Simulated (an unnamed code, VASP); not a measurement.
Mg2O in VASP and in the unnamed code

```
CELL_PARAMETERS angstrom
2.60915 -2.75276 0.00000
2.60915 2.75276 0.00000
0.00000 0.00000 3.30319
ATOMIC_POSITIONS crystal
Mg 0.28552 0.28552 0.50000
Mg 0.71448 0.71448 0.50000
O 0.00000 0.00000 0.00000
```

Alike in both runs: task relaxation of cell and atoms; functional PBE; k mesh 5 × 5 × 6; occupations gaussian, width 0.2 eV; no spin polarisation.

|  | VASP | unnamed code |
| --- | --- | --- |
| version | VASP 6.6.1 | unnamed code |
| potentials or method | VASP PAW PBE potentials, release 64 (Mg_sv, O) | scalar-relativistic, plane waves, PAW |
| plane-wave cutoff (eV) | 840 | 420 |
| valence electrons in the cell | 26 | 26 |

The unnamed code gave:

| Quantity | Value |
| --- | --- |
| gap on the k mesh at the Fermi level, each at its own relaxed structure (eV) | none |
| relaxed volume (Å³/atom) | 20.68 |
| relaxed length of the cell vector where the two differ most in proportion (Å) | 4.701 |

Task: What did VASP give for the same quantities?

Result: gap on the k mesh at the Fermi level, each at its own relaxed structure (eV): none; relaxed volume (Å³/atom): 19.91; relaxed length of the cell vector where the two differ most in proportion (Å): 4.593.

A gap of «none» marks a metal or a gap that the smearing closes.

Noted on VASP's run: the volume moved by over 15 %.

Run times:

|  | VASP | unnamed code |
| --- | --- | --- |
| wall time | not given | 61 s |
| run on | 1 core | 1 thread |
| processor | Intel Xeon Platinum 8259CL (Skylake/Cascade Lake) | Intel Xeon at 2.5 GHz (Skylake/Cascade Lake) |
| launch command | `mpirun -np 1 vasp_std > vasp.out` | `dft run input.yaml --threads 1 --pin off --max-ram 2560MiB --backend cpu --events-out ev --progress --plain --runs-dir out` |

Each run was timed once on a shared host, so it is rough. The unnamed code's time covers its whole relaxation, of 13 steps. The unnamed code was a development build.
